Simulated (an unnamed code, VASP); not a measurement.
**One calculation of LaTi, two programs**

```
Ti La
1.0
     3.92140    0.00000    0.00000
     0.00000    3.92140    0.00000
     0.00000    0.00000    3.92140
Ti La
1 1
Direct
  0.50000 0.50000 0.50000
  0.00000 0.00000 0.00000
```

Alike in both runs: task relaxation of cell and atoms; functional LDA; k mesh 5 × 5 × 5; collinear spin.

|  | VASP | unnamed code |
| --- | --- | --- |
| version | VASP 6.6.1 | unnamed code |
| potentials or method | VASP PAW LDA potentials, release 64 (Ti_sv, La) | PAW plane waves |
| plane-wave cutoff (eV) | 500 | 420 |
| occupations | fermi-dirac, width 0.1 eV | fermi-dirac |
| valence electrons in the cell | 23 | 23 |

|  | VASP | unnamed code | unnamed code less VASP |
| --- | --- | --- | --- |
| gap on the k mesh at the Fermi level, each at its own relaxed structure (eV) | none | none | - |
| relaxed volume (Å³/atom) | 23.36 | 23.40 | +0.039 |
| relaxed length of the cell vector where the two differ most in proportion (Å) | 3.602 | 3.604 | +0.0020 |

LDA's correlation is that of Perdew and Zunger in VASP and of Perdew and Wang (1992) in the unnamed code. A gap of «none» marks a metal or a gap that the smearing closes. The unnamed code's warnings: no starting moments.

Spin-orbit coupling is off throughout. Noted on VASP's run: the volume moved by over 15 %.

Time and hardware:

- unnamed code: 11 s of wall time on 1 thread of an AMD EPYC 7R43 (Zen 3), started by `dft run input.yaml --threads 1 --pin off --max-ram 2560MiB --backend cpu --events-out ev --progress --plain --runs-dir out`.

Each time is that of a single run on a shared host, so it is rough. The unnamed code's time covers its whole relaxation, of 6 steps. The unnamed code was a development build. These times show the scale of the cost.
